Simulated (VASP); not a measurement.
The system is MnAs.

```
As Mn
1.0
     3.71000    0.00000    0.00000
    -1.85500    3.21295    0.00000
     0.00000    0.00000    5.69100
As Mn
2 2
Direct
  0.66667 0.33333 0.75000
  0.33333 0.66667 0.25000
  0.00000 0.00000 0.50000
  0.00000 0.00000 0.00000
```

Base run:

```yaml
Program: VASP 6.6.1
Functional: r2SCAN
Potentials_or_basis: VASP PAW PBE potentials, release 64 (As, Mn_pv)
Cutoff: 520 eV
k_mesh: 8 × 8 × 5
Occupations: fermi-dirac, width 0.05 eV
Spin: collinear spin, ferromagnetic start
Starting_moments: "[0.0, 0.0, 4.0, 4.0] μB"
```

Its results: pressure 1.9 GPa; net moment 7.23 μB per cell; site moments As -0.16; Mn +3.72 μB.

Problem. After a change of settings the same cell gave: pressure -8.5 GPa; net moment 6.22 μB per cell; site moments As -0.12; Mn +3.16 μB. Which change was it?
A. functional from r2SCAN to PBEsol
B. functional from r2SCAN to LDA; potentials or basis from VASP PAW PBE potentials, release 64 (As, Mn_pv) to VASP PAW LDA potentials, release 64 (As, Mn_pv)
C. functional from r2SCAN to PBE; occupations from fermi-dirac, width 0.05 eV to gaussian, width 0.012 eV
D. functional from r2SCAN to PBE; further incar settings from ALGO = Normal; EDIFF = 1e-06; NBANDS = 30 to ALGO = Normal; EDIFF = 1e-07; NBANDS = 30

Solution. A.

Caveats: the PAW data sets were made with another functional, which shifts forces and pressure a little; the run started ferromagnetic, and an antiferromagnetic order may lie lower in energy; the cell stands under tension (at least some runs).

Timing: 6 timed runs behind this (inputs of 4 atoms) took 51 s to 1.9 h of wall time each (median 64 s), on one MPI rank of AMD EPYC 7R13 or Intel Xeon 6975P-C (Granite Rapids). Among them: LDA single point, 51 s; PBEsol single point, 61 s; PBE single point (2 runs), 57 to 67 s each; r2SCAN single point, 3.1 min. Launch command: `mpirun -np 1 vasp_std > vasp.out`. This isn't a like-for-like benchmark. The hosts were shared with other jobs, which can slow a run.
